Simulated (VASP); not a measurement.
Write the native input for VASP 6.6.1 that does the following.

| Property | Result |
| --- | --- |
| Task | single point |
| Functional | LDA |
| Potentials or basis | VASP PAW LDA potentials, release 64 (Na_pv) |
| Cutoff | 500 eV |
| k mesh | 6 × 6 × 6 |
| Occupations | gaussian, width 0.1 eV |
| Spin | no spin polarisation |
| Dipole correction | no |
| Further INCAR settings | ALGO = Normal; EDIFF = 1e-06; NBANDS = 10 |

The structure of Na lies in POSCAR:

```
Na
1.0
   -2.1175000000      2.1175000000      2.1175000000
    2.1175000000     -2.1175000000      2.1175000000
    2.1175000000      2.1175000000     -2.1175000000
Na
1
Direct
    0.0000000000      0.0000000000      0.0000000000
```

These files were run (other wordings do the same):

INCAR

```
PREC = Accurate ; ENCUT = 500
EDIFF = 1E-6 ; ISMEAR = 0
SIGMA = 0.1 ; LREAL = False
LASPH = True ; NELM = 120
ALGO = Normal ; ISIF = 2
LWAVE = False ; LCHARG = False
GGA = CA ; NBANDS = 10
GGA_COMPAT = False
```

KPOINTS

```
Automatic mesh
0
Gamma
  6 6 6
```

Potentials or basis: VASP PAW LDA potentials, release 64 (Na_pv).

Command:

```bash
$ cat potpaw_LDA.64/Na_pv/POTCAR > POTCAR
$ mpirun -np 1 vasp_std > vasp.out
```

Results of the run:

```json
{
  "Pressure": "-0.9 GPa",
  "Band gap on the k mesh": "zero (an odd number of electrons rules out a gap without spin polarisation)"
}
```

It took 3.5 s on 1 thread of Intel Xeon 8481C (shared host), peak memory 0.13 GiB.
